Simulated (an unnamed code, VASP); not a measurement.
**One calculation of Sr3CuH2, two programs**

```
Sr Cu H
1.0
     5.41043    0.00000    0.00000
    -2.70521    4.68557    0.00000
     0.00000    0.00000    6.99962
Sr Cu H
3 1 2
Direct
  0.33333 0.66667 0.50000
  0.66667 0.33333 0.00000
  0.66667 0.33333 0.50000
  0.33333 0.66667 0.00000
  0.00000 0.00000 0.34244
  0.00000 0.00000 0.65756
```

Change from the starting cell: species swapped into the Eu2Ge3Au type (P-6m2, No. 187).

Alike in both runs: functional PBE; k mesh 6 × 6 × 2; occupations gaussian, width 0.1 eV; no spin polarisation.

The unnamed code relaxed the structure, and its values are those at the end. VASP's run is a single point on that final structure, the one shown.

|  | VASP | unnamed code |
| --- | --- | --- |
| version | VASP 6.6.1 | unnamed code |
| potentials or method | VASP PAW PBE potentials, release 64 (Sr_sv, Cu, H) | scalar-relativistic, plane waves, PAW |
| plane-wave cutoff (eV) | 520 | 420 |
| valence electrons in the cell | 43 | 51 |

VASP gave:

```
gap on the k mesh at the Fermi level (eV) : none
pressure (GPa)                            : 0.2
rms of the force components (eV/Å)        : 0.005
```

Question: Estimate the unnamed code's values.

Answer: gap on the k mesh at the Fermi level (eV): none; pressure (GPa): 0.1; rms of the force components (eV/Å): 0.005.

A gap of «none» marks a metal or a gap that the smearing closes. The functional is the same, so the differences come from potentials, cutoffs and numerics. VASP's potentials hold 43 valence electrons a cell and the unnamed code's 51, so a difference there can come from the potentials and not from the codes.

The k mesh is coarse, so the values compare programs but aren't converged.

Run times:

- unnamed code: 76 s of wall time on 1 thread of an Arm Neoverse V2, started by `dft run input.yaml --threads 1 --pin off --max-ram 2560MiB --backend cpu --events-out ev --progress --plain --runs-dir out`.

Each run was timed once on a shared host, so it is rough. The unnamed code's time covers its whole relaxation, of 12 steps. The unnamed code was a development build. These times show the scale of the cost.
